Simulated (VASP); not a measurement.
**TePb: single point with LDA**

The system is TePb.

```
Te Pb
1.0
     3.20687    3.20687    0.00000
    -3.20687    3.20687    0.00000
     0.00000    3.20687    3.18134
Te Pb
1 1
Direct
  0.50000 0.50000 0.00000
  0.00000 0.00000 0.00000
```

This cell differs from its parent crystal: in-plane strain +0.005.

```yaml
Program: VASP 6.6.1
Task: single point
Functional: LDA
Potentials_or_basis: VASP PAW LDA potentials, release 64 (Te, Pb_d)
Cutoff: 500 eV
k_mesh: 6 × 6 × 6
Occupations: gaussian, width 0.01 eV
Spin: no spin polarisation
Dipole_correction: no
Further_INCAR_settings: ALGO = Normal; EDIFF = 1e-06; NBANDS = 17
```

```json
{"Pressure": "-0.3 GPa", "Band gap on the k mesh": "0.57 eV"}
```

Stress tensor (GPa, compression positive):
```
-0.62  0.00  0.00
 0.00 -0.62  0.00
 0.00  0.00  0.43
```

Levels at points of the mesh, in eV from the valence-band top:
```tsv
k point	band 6	band 7	band 8	band 9	band 10	band 11	band 12	band 13	band 14	band 15
(0.00, 0.00, 0.00)	-12.32	-5.60	-1.53	-1.44	-1.44	3.95	3.95	4.14	5.69	5.69
(0.50, 0.00, 0.00)	-10.80	-8.81	-0.98	-0.96	0.00	0.57	1.10	1.14	8.32	9.16
(0.50, 0.50, 0.00)	-10.54	-7.39	-4.76	-3.03	-2.95	3.12	5.40	5.60	6.74	10.14
(0.00, 0.00, 0.50)	-10.48	-7.45	-4.78	-3.01	-3.01	3.09	5.47	5.47	6.85	10.14
```

Wall time 47 s on 1 thread of AMD EPYC 7R43 64-Core Processor (Zen 3), on a shared host, peak memory 0.15 GiB.

Caveat: the cell differs from its parent crystal (in-plane strain +0.005); spin-orbit coupling is left out, which moves the levels of the heavy elements. A k mesh can miss the band edges.
